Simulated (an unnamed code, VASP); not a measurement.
One calculation of ZrOs, two programs

INCAR

```
PREC     = Accurate       # precision mode
ENCUT    = 520            # plane-wave cutoff, eV
EDIFF    = 1E-8           # SCF threshold, eV
ISMEAR   = -1             # smearing method
SIGMA    = 0.03           # smearing width, eV
LREAL    = F              # projectors in reciprocal space
LASPH    = T              # aspherical terms in the spheres
NELM     = 100            # most SCF steps
ALGO     = Normal         # electronic algorithm
ISIF     = 2              # what is computed and relaxed
LWAVE    = F              # write WAVECAR
LCHARG   = F              # write CHGCAR
LEFG     = T            
NBANDS   = 17             # bands
```

The input KPOINTS:

```
Automatic mesh
0
Gamma
  13 13 13
```

File POSCAR:

```
ZrOs
1.0
    3.2630000000      0.0000000000      0.0000000000
    0.0000000000      3.2630000000      0.0000000000
    0.0000000000      0.0000000000      3.3282600000
Zr Os
1 1
Direct
    0.5000000000      0.5000000000      0.5000000000
    0.0000000000      0.0000000000      0.0000000000
```

Input for the unnamed code:

```yaml
crystal:
  lattice:
    - [3.263, 0.0, 0.0]
    - [0.0, 3.263, 0.0]
    - [0.0, 0.0, 3.32826]
  atoms:
    - { symbol: Zr, position: [0.5, 0.5, 0.5] }
    - { symbol: Os, position: [0.0, 0.0, 0.0] }
kpoints:
  mp_grid: { grid: [13, 13, 13] }
scf:
  occupations: { method: fermi_dirac, width: 0.03 }
hamiltonian:
  xc: lda
  pseudopotentials: { kind: paw }
output:
  forces: true
  stress: true
  eigenvalues: true
  efg: { contact_densities: true }
```

Change from the starting cell: zz strain of +2 %, PAW files.

Alike in both runs: task electric field gradients; functional LDA; k mesh 13 × 13 × 13; occupations fermi-dirac, width 0.03 eV; no spin polarisation.

```csv
,VASP,unnamed code
version,VASP 6.6.1,unnamed code
potentials or method,"VASP PAW LDA potentials, release 64 (Zr_sv, Os)","PAW with the unnamed code's default frozen-core files, scalar-relativistic"
plane-wave cutoff (eV),520,420
valence electrons in the cell,20,28
```

|  | VASP | unnamed code | unnamed code less VASP |
| --- | --- | --- | --- |
| pressure (GPa) | -11.1 | -11.3 | -0.24 |
| traceless stress, the component that is largest in VASP (GPa) | -2.33 | -2.37 | -0.045 |
| size of Vzz on the site where it differs most (V/Å²) | 38.0 | 42.5 | +4.48 |

LDA's correlation is that of Perdew and Zunger in VASP and of Perdew and Wang (1992) in the unnamed code. VASP's potentials hold 20 valence electrons a cell and the unnamed code's 28, so a difference there can come from the potentials and not from the codes.

Spin-orbit coupling is off throughout.

Time and hardware:

|  | unnamed code | VASP |
| --- | --- | --- |
| wall time | 8.6 s | not given |
| run on | 1 thread | 1 core |
| processor | Arm Neoverse V1 | Intel Xeon Platinum 8488C (Sapphire Rapids) |
| launch command | `dft run input.yaml --threads 1 --pin off --max-ram 3072MiB --backend cpu --events-out ev --progress --plain --runs-dir out` | `mpirun -np 1 vasp_std > vasp.out` |

Each time is that of a single run on a shared host, so it is rough. A time includes anything else that the run computed. The unnamed code was a development build. These times show the scale of the cost.
